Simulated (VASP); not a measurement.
Fe:

```
Fe
1.0
    -1.35158    1.35158    1.35158
     1.35158   -1.35158    1.35158
     1.35158    1.35158   -1.35158
Fe
1
Direct
  0.00000 0.00000 0.00000
```

Base run:

- Program: VASP 6.6.1
- Functional: PBE
- Potentials or basis: VASP PAW PBE potentials, release 64 (Fe)
- Cutoff: 520 eV
- k mesh: 28 × 28 × 28
- Occupations: fermi-dirac, width 0.0612256 eV
- Spin: no spin polarisation

Its results: band gap on the k mesh zero (band 4 reaches 8.56 eV, above the bottom of band 5 at 6.24 eV); pressure 17.5 GPa.

Task: The run is repeated on the same cell with these changes: k mesh from 28 × 28 × 28 to 19 × 19 × 19; further incar settings from ALGO = Normal; EDIFF = 1e-06; NBANDS = 10 to ALGO = Normal; EDIFF = 1e-07; NBANDS = 10. What comes out?

Result: Band gap on the k mesh zero (band 4 reaches 8.50 eV, above the bottom of band 5 at 6.17 eV); pressure 18.2 GPa.

Caveats: the run has no spin polarisation.

Of two timed runs behind this (PBE single point), the shorter needed 22 s of wall time and the longer 94 s, on one MPI rank of AMD EPYC 7R13 or Intel Xeon Platinum 8259CL (Skylake/Cascade Lake). Launch command: `mpirun -np 1 vasp_std > vasp.out`. The hosts were shared with other jobs.
